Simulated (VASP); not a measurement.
# BaZrO3 (Pm-3m) in VASP: a series of runs, part 2 of 2

VASP 6.6.1.

## (5) Single point, PBE (strain +4.0%)

Contents of INCAR:

```
PREC = Accurate
ENCUT = 520
EDIFF = 1E-7
ISMEAR = -1
SIGMA = 0.02
LREAL = False
LASPH = True
NELM = 80
ALGO = Normal
ISIF = 2
LWAVE = False
LCHARG = False
GGA = PE
NBANDS = 28
```

Contents of KPOINTS:

```
regular mesh
0
Gamma
  6 6 6
```

Contents of POSCAR:

```
BaZrO3
1.0
    4.3735691108      0.0000000000      0.0000000000
    0.0000000000      4.3735691108      0.0000000000
    0.0000000000      0.0000000000      4.3735691108
Ba Zr O
1 1 3
Direct
    0.0000000000      0.0000000000      0.0000000000
    0.5000000000      0.5000000000      0.5000000000
    0.5000000000      0.5000000000      0.0000000000
    0.5000000000      0.0000000000      0.5000000000
    0.0000000000      0.5000000000      0.5000000000
```

Potentials or basis: VASP PAW PBE potentials, release 64 (Ba_sv, Zr_sv, O).

Started as:

```sh
$ cat potpaw_PBE.64/Ba_sv/POTCAR potpaw_PBE.64/Zr_sv/POTCAR potpaw_PBE.64/O/POTCAR > POTCAR
$ mpirun -np 1 vasp_std > vasp.out
```

OUTCAR:

```text
PREC = Accurate
   ENCUT = 520
   EDIFF = 1E-7
   ISMEAR = -1
   LREAL = False
   LASPH = True
   NELM = 80
   ISIF = 2
   GGA = PE

 ion  position               nearest neighbor table
   1  0.000  0.000  0.000-   3 3.09   4 3.09   5 3.09   4 3.09   5 3.09   3 3.09   5 3.09   5 3.09
                             3 3.09   4 3.09   4 3.09   3 3.09   2 3.79   2 3.79   2 3.79   2 3.79
   2  0.500  0.500  0.500-   3 2.19   4 2.19   5 2.19   3 2.19   4 2.19   5 2.19   1 3.79   1 3.79
                             1 3.79   1 3.79   1 3.79   1 3.79   1 3.79   1 3.79
   3  0.500  0.500  0.000-   2 2.19   2 2.19   1 3.09   1 3.09   1 3.09   1 3.09
   4  0.500  0.000  0.500-   2 2.19   2 2.19   1 3.09   1 3.09   1 3.09   1 3.09
   5  0.000  0.500  0.500-   2 2.19   2 2.19   1 3.09   1 3.09   1 3.09   1 3.09

  LATTYP: Found a simple cubic cell.
 ALAT       =     4.3735691108

  Lattice vectors:

 A1 = (   4.3735691108,   0.0000000000,   0.0000000000)
 A2 = (   0.0000000000,   4.3735691108,   0.0000000000)
 A3 = (   0.0000000000,   0.0000000000,   4.3735691108)

Analysis of symmetry for initial positions (statically):
=====================================================================
 Subroutine PRICEL returns:
 Original cell was already a primitive cell.

 Routine SETGRP: Setting up the symmetry group for a
 simple cubic supercell.

 Subroutine GETGRP returns: Found 48 space group operations
 (whereof 48 operations were pure point group operations)
 out of a pool of 48 trial point group operations.

The static configuration has the point symmetry O_h .

Analysis of symmetry for dynamics (positions and initial velocities):
=====================================================================
 Subroutine PRICEL returns:
 Original cell was already a primitive cell.

 Routine SETGRP: Setting up the symmetry group for a
 simple cubic supercell.

[... 123 lines left out ...]
   IMIX   =      4    mixing-type and parameters
     AMIX     =   0.40;   BMIX     =  1.00
     AMIX_MAG =   1.60;   BMIX_MAG =  1.00
  volume/ion in A,a.u.               =      16.73       112.91
  Fermi-wavevector in a.u.,A,eV,Ry     =   1.280144  2.419121 22.296802  1.638769
  Thomas-Fermi vector in A             =   2.412589
   LORBIT       =      0    0 simple, 1 ext, 2 COOP (PROOUT), +10 PAW based schemes
   GGA     = PE    functional components
   LHFCALC =     F    Hartree Fock is set to
   AEXX    =    0.0000 exact exchange contribution
   IVDW    =     0    specifies the selected vdW correction
   LEPSILON=     F    determine dielectric tensor
   LRPA    =     F    only Hartree local field effects (RPA)
 non-spin polarized calculation
  energy-cutoff  :      520.00
  volume of cell :       83.66
 maximum number of plane-waves:      2301
 NGX is ok and might be reduce to    36
   NGX = 17   NGY = 17   NGZ = 17

 number of electron      39.9999978 magnetization

 Free energy of the ion-electron system (eV)
  ---------------------------------------------------
  ext. energy  EPLUGINS =         0.00000000
  ---------------------------------------------------
  free energy    TOTEN  =       -41.43094708 eV

  energy without entropy =      -41.43094708  energy(sigma->0) =      -41.43094708

 E-fermi :   3.4527     XC(G=0): -10.1402

 val. band max:        2.9281904641   @ k =   0.5000   0.5000   0.5000
 cond. band min:       5.8150142993   @ k =   0.0000   0.0000   0.0000
 fundamental gap:      2.8868238352
 Fermi energy:         3.4527284317

 k-point     1 :       0.0000    0.0000    0.0000
  band No.  band energies     occupation
      1     -44.8819      2.00000
      2     -22.8941      2.00000
      3     -22.8941      2.00000
      4     -22.8941      2.00000
      5     -22.8087      2.00000
      6     -13.2054      2.00000
[... 609 lines left out ...]
     27      11.2549      0.00000
     28      11.2549      0.00000

------------------------ aborting loop because EDIFF is reached ----------------------------------------

  FORCE on cell =-STRESS in cart. coord.  units (eV):
  Direction    XX          YY          ZZ          XY          YZ          ZX
  --------------------------------------------------------------------------------------
  -------------------------------------------------------------------------------------
  Total       -6.0486494     -6.0486494     -6.0486494     -0.0000000     -0.0000000      0.0000000
  in kB     -115.8406575   -115.8406575   -115.8406575     -0.0000000     -0.0000000      0.0000000
  external PRESSURE =    -115.8406575 kB  Pullay stress =       0.0000000 kB

 VOLUME and BASIS-vectors are now :
 -----------------------------------------------------------------------------
  energy-cutoff  :      520.00
  volume of cell :       83.66
      direct lattice vectors                 reciprocal lattice vectors
     4.373569111  0.000000000  0.000000000     0.228646210  0.000000000  0.000000000
     0.000000000  4.373569111  0.000000000     0.000000000  0.228646210  0.000000000
     0.000000000  0.000000000  4.373569111     0.000000000  0.000000000  0.228646210

 POSITION                                       TOTAL-FORCE (eV/Angst)
 -----------------------------------------------------------------------------------
      0.00000      0.00000      0.00000         0.000000      0.000000      0.000000
      2.18678      2.18678      2.18678         0.000000      0.000000      0.000000
      2.18678      2.18678      0.00000         0.000000      0.000000      0.000000
      2.18678      0.00000      2.18678         0.000000      0.000000      0.000000
      0.00000      2.18678      2.18678         0.000000      0.000000      0.000000
 -----------------------------------------------------------------------------------
    total drift:                                0.000000      0.000000      0.000000

  FREE ENERGIE OF THE ION-ELECTRON SYSTEM (eV)
  ---------------------------------------------------
  free  energy   TOTEN  =       -41.4309470784 eV

  energy  without entropy=      -41.4309470784  energy(sigma->0) =      -41.43094708
```

Wall time 31 s (1 thread of AMD EPYC 9R45 (Zen 5), shared host); peak memory 0.2 GiB.

Results:

* Free energy: -41.4309 eV
* Pressure: -11.6 GPa
* Band gap on the k mesh: 2.89 eV (least direct gap 3.21 eV)

Levels at points of the mesh, in eV from the valence-band top:
| k point | band 16 | band 17 | band 18 | band 19 | band 20 | band 21 | band 22 | band 23 | band 24 | band 25 |
| --- | --- | --- | --- | --- | --- | --- | --- | --- | --- | --- |
| (0.00, 0.00, 0.00) | -0.81 | -0.81 | -0.32 | -0.32 | -0.32 | 2.89 | 2.89 | 2.89 | 4.47 | 4.47 |
| (0.50, 0.00, 0.00) | -1.55 | -1.55 | -1.37 | -0.57 | -0.57 | 3.22 | 4.89 | 4.89 | 5.97 | 6.06 |
| (0.50, 0.50, 0.00) | -2.03 | -1.04 | -0.91 | -0.91 | -0.06 | 4.88 | 4.88 | 5.66 | 5.71 | 6.88 |
| (0.50, 0.50, 0.50) | -2.42 | -2.42 | 0.00 | 0.00 | 0.00 | 5.50 | 5.50 | 5.50 | 5.94 | 5.94 |

Caveat: the cell differs from its parent crystal (strain +4.0%); the cell stands under tension; spin-orbit coupling is left out, which moves the levels of the heavy elements. A k mesh can miss the band edges.

## (6) Overview

| cell | gap on the mesh (eV) | pressure (GPa) |
| --- | --- | --- |
| a = 4.247 Å, 5 atoms | 3.10 | -1.2 |
| a = 4.289 Å, 5 atoms | 3.03 | -5.2 |
| a = 4.332 Å, 5 atoms | 2.96 | -8.6 |
| a = 4.374 Å, 5 atoms | 2.89 | -11.6 |

Alike in all rows: task single point; level PBE; potentials or basis VASP PAW PBE potentials, release 64 (Ba_sv, Zr_sv, O); no spin polarisation; k mesh 6 × 6 × 6; cutoff (eV) 520; smearing fermi-dirac 0.02 eV.

Caveats: spin-orbit coupling is left out, which moves the levels of the heavy elements; the cell stands under tension (at least some runs).

Absolute energies hang on the potentials; compare differences alone.
